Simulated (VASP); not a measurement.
# Zn2SeS (P1) in VASP: notebook, part 2 of 2

VASP 6.6.1.

## Step 3: Single point, PBEsol

File INCAR:

```
ALGO = Normal
EDIFF = 1E-6
ENCUT = 400
GGA = PS
GGA_COMPAT = F
ISIF = 2
ISMEAR = -1
LASPH = T
LCHARG = T
LELF = T
LREAL = F
LVHAR = T
LWAVE = F
NBANDS = 46
NELECT = 71.0
NELM = 120
PREC = Accurate
SIGMA = 0.05
```

File KPOINTS:

```
k-points
0
Gamma
  4 3 2
```

File POSCAR:

```
Zn2SeS
1.0
    2.6781340000     -2.6781340000      0.0000000000
    0.0000000000      0.0000000000      5.3562680000
   -5.5987350000     -5.5987350000      0.0000000000
Zn S Se
4 2 2
Direct
    0.9935940000      0.9902500000      0.0213080000
    0.0244750000      0.9913660000      0.5233470000
    0.5049410000      0.4799610000      0.7603320000
    0.4985350000      0.4820580000      0.2643710000
    0.0216910000      0.2592980000      0.7644070000
    0.4904690000      0.7568200000      0.5170660000
    0.0263950000      0.2385830000      0.2562580000
    0.5023130000      0.7516490000      0.9968420000
```

Potentials or basis: VASP PAW PBE potentials, release 64 (Zn, S, Se).

On the command line:

```
cat potpaw_PBE.64/Zn/POTCAR potpaw_PBE.64/S/POTCAR potpaw_PBE.64/Se/POTCAR > POTCAR
mpirun -np 1 vasp_std > vasp.out
```

OUTCAR:

```text
EDIFF = 1E-6
   ENCUT = 400
   GGA = PS
   ISIF = 2
   ISMEAR = -1
   LASPH = T
   LREAL = F
   NELECT = 71.0
   NELM = 120
   PREC = Accurate

 ion  position               nearest neighbor table
   1  0.994  0.990  0.021-   8 2.27   7 2.29   8 2.32   5 2.50
   2  0.024  0.991  0.523-   6 2.17   6 2.38   5 2.39   7 2.50
   3  0.505  0.480  0.760-   5 2.18   5 2.29   8 2.37   6 2.43
   4  0.499  0.482  0.264-   7 2.21   7 2.39   6 2.48   8 2.56
   5  0.022  0.259  0.764-   3 2.18   3 2.29   2 2.39   1 2.50
   6  0.490  0.757  0.517-   2 2.17   2 2.38   3 2.43   4 2.48
   7  0.026  0.239  0.256-   4 2.21   1 2.29   4 2.39   2 2.50
   8  0.502  0.752  0.997-   1 2.27   1 2.32   3 2.37   4 2.56

  LATTYP: Found a simple orthorhombic cell.
 ALAT       =     3.7874534247
 B/A-ratio  =     1.4142135624
 C/A-ratio  =     2.0905357984

  Lattice vectors:

 A1 = (   2.6781340000,  -2.6781340000,   0.0000000000)
 A2 = (   0.0000000000,   0.0000000000,   5.3562680000)
 A3 = (  -5.5987350000,  -5.5987350000,   0.0000000000)

Analysis of symmetry for initial positions (statically):
=====================================================================
 Subroutine PRICEL returns:
 Original cell was already a primitive cell.

 Routine SETGRP: Setting up the symmetry group for a
 simple orthorhombic supercell.

 Subroutine GETGRP returns: Found  1 space group operations
 (whereof  1 operations were pure point group operations)
 out of a pool of  8 trial point group operations.

The static configuration has the point symmetry C_1 .

Analysis of symmetry for dynamics (positions and initial velocities):
=====================================================================
 Subroutine PRICEL returns:
 Original cell was already a primitive cell.

 Routine SETGRP: Setting up the symmetry group for a
 simple orthorhombic supercell.

 Subroutine GETGRP returns: Found  1 space group operations
 (whereof  1 operations were pure point group operations)
 out of a pool of  8 trial point group operations.

The dynamic configuration has the point symmetry C_1 .

 Subroutine INISYM returns: Found  1 space group operations
 (whereof  1 operations are pure point group operations),
 and found     1 'primitive' translations

----------------------------------------------------------------------------------------

                                     Primitive cell

  volume of cell :     160.6255

  direct lattice vectors                    reciprocal lattice vectors
     2.678134000 -2.678134000  0.000000000     0.186697156 -0.186697156  0.000000000
     0.000000000  0.000000000  5.356268000     0.000000000  0.000000000  0.186697156
    -5.598735000 -5.598735000  0.000000000    -0.089305888 -0.089305888  0.000000000

  length of vectors
     3.787453425  5.356268000  7.917806969     0.264029649  0.186697156  0.126297598

  position of ions in fractional coordinates (direct lattice)
     0.993594000  0.990250000  0.021308000
     0.024475000  0.991366000  0.523347000
     0.504941000  0.479961000  0.760332000
     0.498535000  0.482058000  0.264371000
[... 50 lines left out ...]
  0.500000  0.333333  0.000000      2.000000
  0.000000  0.000000  0.500000      1.000000
  0.250000  0.000000  0.500000      2.000000
  0.500000  0.000000  0.500000      1.000000
  0.000000  0.333333  0.500000      2.000000
  0.250000  0.333333  0.500000      2.000000
  0.250000 -0.333333  0.500000      2.000000
  0.500000  0.333333  0.500000      2.000000
   k-points           NKPTS =     14   k-points in BZ     NKDIM =     14   number of bands    NBANDS=     46
   number of dos      NEDOS =    301   number of ions     NIONS =      8
   total plane-waves  NPLWV =  54432
   dimension x,y,z NGX =    28 NGY =   36 NGZ =   54
   dimension x,y,z NGXF=    56 NGYF=   72 NGZF=  108
   ions per type =               4   2   2
   NGX,Y,Z   is equivalent  to a cutoff of  12.29, 11.17, 11.34 a.u.
   NGXF,Y,Z  is equivalent  to a cutoff of  24.58, 22.35, 22.68 a.u.
 SYSTEM =  unknown system
   PREC   = accura    normal or accurate (medium, high low for compatibility)
   ISTART =      0    job   : 0-new  1-cont  2-samecut
   ICHARG =      2    charge: 1-file 2-atom 10-const
   ISPIN  =      1    spin polarized calculation?
   LNONCOLLINEAR =      F non collinear calculations
   LSORBIT =      F    spin-orbit coupling
   LASPH  =      T    aspherical Exc in radial PAW
   ENCUT  =  400.0 eV  29.40 Ry    5.42 a.u.   6.18  8.73 12.91*2*pi/ulx,y,z
   NELM   =    120;   NELMIN=  2; NELMDL= -5     # of ELM steps
   EDIFF  = 0.1E-05   stopping-criterion for ELM
   LREAL  =      F    real-space projection
   EDIFFG = 0.1E-04   stopping-criterion for IOM
   NSW    =      0    number of steps for IOM
   IBRION =     -1    ionic relax: 0-MD 1-quasi-New 2-CG
   NFREE  =      0    steps in history (QN), initial steepest desc. (CG)
   ISIF   =      2    stress and relaxation
   ISYM   =      2    0-nonsym 1-usesym 2-fastsym
   POTIM  = 0.5000    time-step for ionic-motion
   TEBEG  =    0.0;   TEEND  =   0.0 temperature during run
   PSTRESS=    0.0 pullay stress
   NELECT =      71.0000    total number of electrons
   NUPDOWN=      -1.0000    fix difference up-down
   EMIN   =  10.00;   EMAX   =-10.00  energy-range for DOS
   EFERMI =   0.00;   METHOD = LEGACY
   ISMEAR =    -1;   SIGMA  =   0.05  broadening in eV -4-tet -1-fermi 0-gaus
   EFERMI_NEDOS =   21; number of points for ismear=-14 and -15
   IALGO  =     38    algorithm
   IMIX   =      4    mixing-type and parameters
     AMIX     =   0.40;   BMIX     =  1.00
     AMIX_MAG =   1.60;   BMIX_MAG =  1.00
  volume/ion in A,a.u.               =      20.08       135.49
  Fermi-wavevector in a.u.,A,eV,Ry     =   1.247066  2.356613 21.159422  1.555174
  Thomas-Fermi vector in A             =   2.381215
   LORBIT       =      0    0 simple, 1 ext, 2 COOP (PROOUT), +10 PAW based schemes
   GGA     = PS    functional components
   LHFCALC =     F    Hartree Fock is set to
   AEXX    =    0.0000 exact exchange contribution
   IVDW    =     0    specifies the selected vdW correction
   LEPSILON=     F    determine dielectric tensor
   LRPA    =     F    only Hartree local field effects (RPA)
 non-spin polarized calculation
  energy-cutoff  :      400.00
  volume of cell :      160.63
 maximum number of plane-waves:      2932
 NGX is ok and might be reduce to    28
   NGX = 13   NGY = 17   NGZ = 25

 number of electron      71.0000041 magnetization

 Free energy of the ion-electron system (eV)
  ---------------------------------------------------
  ext. energy  EPLUGINS =         0.00000000
  ---------------------------------------------------
  free energy    TOTEN  =       -29.74610958 eV

  energy without entropy =      -29.72395837  energy(sigma->0) =      -29.73503398

 E-fermi :   1.5845     XC(G=0):  -9.8288

 val. band max:        1.5256884704   @ k =   0.0000   0.3333   0.5000
 cond. band min:       1.6832039456   @ k =   0.0000   0.3333   0.5000
 fundamental gap:      0.1575154752
 Fermi energy:         1.5845191194

 k-point     1 :       0.0000    0.0000    0.0000
  band No.  band energies     occupation
      1     -11.6167      2.00000
      2     -10.8321      2.00000
      3     -10.5379      2.00000
      4     -10.0864      2.00000
      5      -4.8342      2.00000
      6      -4.7904      2.00000
[... 675 lines left out ...]
     45       9.8935      0.00000
     46      10.0917      0.00000

------------------------ aborting loop because EDIFF is reached ----------------------------------------

  FORCE on cell =-STRESS in cart. coord.  units (eV):
  Direction    XX          YY          ZZ          XY          YZ          ZX
  --------------------------------------------------------------------------------------
  -------------------------------------------------------------------------------------
  Total       -4.8055185     -4.3220385     -4.0700799     -5.1034121     -2.5097578     -0.4166852
  in kB      -47.9331898    -43.1106630    -40.5974738    -50.9045632    -25.0338637     -4.1562734
  external PRESSURE =     -43.8804422 kB  Pullay stress =       0.0000000 kB

 VOLUME and BASIS-vectors are now :
 -----------------------------------------------------------------------------
  energy-cutoff  :      400.00
  volume of cell :      160.63
      direct lattice vectors                 reciprocal lattice vectors
     2.678134000 -2.678134000  0.000000000     0.186697156 -0.186697156  0.000000000
     0.000000000  0.000000000  5.356268000     0.000000000  0.000000000  0.186697156
    -5.598735000 -5.598735000  0.000000000    -0.089305888 -0.089305888  0.000000000

 POSITION                                       TOTAL-FORCE (eV/Angst)
 -----------------------------------------------------------------------------------
      2.54168     -2.78028      5.30404         0.997901      0.570427      0.738549
     -2.86453     -2.99563      5.31002        -0.912414      0.544937      0.456821
     -2.90460     -5.60920      2.57080         0.914010      0.047286      0.496466
     -0.14500     -2.81529      2.58203         0.618451     -0.951712      1.748616
     -4.22162     -4.33780      1.38887        -0.524886      0.630299     -1.030459
     -1.58137     -4.20846      4.05373         1.093190     -0.675170     -1.020329
     -1.36403     -1.50541      1.27791        -1.579358      0.186445     -0.448770
     -4.23579     -6.92632      4.02603        -0.606894     -0.352512     -0.940893
 -----------------------------------------------------------------------------------
    total drift:                               -0.001045     -0.000739      0.000576

  FREE ENERGIE OF THE ION-ELECTRON SYSTEM (eV)
  ---------------------------------------------------
  free  energy   TOTEN  =       -29.7461095839 eV

  energy  without entropy=      -29.7239583688  energy(sigma->0) =      -29.73503398
```

Wall time 94 s (1 thread of Intel Xeon 8481C, shared host); peak memory 0.25 GiB.

Results:

```yaml
Free_energy: -29.7461 eV
Largest_force: 2.085 eV/Å
```

Forces in eV/Å, atoms in the order of the input:
```
Zn   0.998  0.570  0.739
Zn  -0.912  0.545  0.457
Zn   0.914  0.047  0.496
Zn   0.618 -0.952  1.749
S   -0.525  0.630 -1.030
S    1.093 -0.675 -1.020
Se  -1.579  0.186 -0.449
Se  -0.607 -0.353 -0.941
```

Levels at points of the mesh, in eV from the Fermi level:
```tsv
k point	band 34	band 35	band 36	band 37	band 38	band 39
(0.00, 0.00, 0.00)	0.47	0.51	0.60	2.49	3.57	4.22
(0.50, 0.00, 0.00)	-1.70	-0.64	-0.35	3.57	3.81	4.26
(0.00, 0.00, 0.50)	-0.24	0.10	0.40	4.15	4.32	4.39
(0.50, 0.00, 0.50)	-1.40	-1.33	-1.16	4.57	4.70	4.85
```

Caveat: the k points lie up to 0.41 Å⁻¹ apart, too coarse for converged energies and pressures of a metal; the cell carries a net charge on a neutralising background, which shifts energy and pressure; the cell is charged against a uniform background, so pressure and absolute levels hang on convention; the PAW data sets were made with another functional, which shifts forces and pressure a little; an odd number of electrons without spin polarisation forces a metal; a magnetic or distorted state may lie lower.

## Step 4: Single point, PBEsol

File INCAR:

```
PREC = Accurate
ENCUT = 400
EDIFF = 1E-6
ISMEAR = -1
SIGMA = 0.05
LREAL = False
LASPH = True
NELM = 120
ALGO = Normal
ISIF = 2
LWAVE = False
LCHARG = False
GGA = PS
NBANDS = 46
GGA_COMPAT = False
```

File KPOINTS:

```
regular mesh
0
Gamma
  1 1 1
```

POSCAR is that of step 3.

On the command line:

```
cat potpaw_PBE.64/Zn/POTCAR potpaw_PBE.64/S/POTCAR potpaw_PBE.64/Se/POTCAR > POTCAR
mpirun -np 1 vasp_gam > vasp.out
```

Wall time 19 s (1 thread of Intel Xeon 8481C, shared host); peak memory 0.21 GiB.

It converged, with:

| Property | Result |
| --- | --- |
| Free energy | -17.5622 eV |
| Pressure | 15.5 GPa |
| Largest force | 2.512 eV/Å |

Forces on the atoms (eV/Å):
```
Zn   0.785  0.358  0.932
Zn  -1.073  0.490  0.955
Zn   0.889 -0.061  0.946
Zn   0.665 -1.137  2.139
S   -0.214  0.716 -1.486
S    1.217 -0.371 -1.392
Se  -1.503  0.130 -0.908
Se  -0.766 -0.125 -1.187
```

Stress tensor (GPa, compression positive):
```
15.82 -9.28  0.07
-9.28 16.25 -2.15
 0.07 -2.15 14.56
```

Levels at points of the mesh, in eV from the Fermi level:
| k point | band 32 | band 33 | band 34 | band 35 | band 36 | band 37 | band 38 | band 39 | band 40 | band 41 |
| --- | --- | --- | --- | --- | --- | --- | --- | --- | --- | --- |
| (0.00, 0.00, 0.00) | -1.98 | -1.84 | -0.94 | -0.86 | -0.79 | 0.78 | 1.68 | 2.48 | 3.44 | 3.57 |

Caveat: the k points lie up to 1.66 Å⁻¹ apart, too coarse for converged energies, forces and pressures; the PAW data sets were made with another functional, which shifts forces and pressure a little.
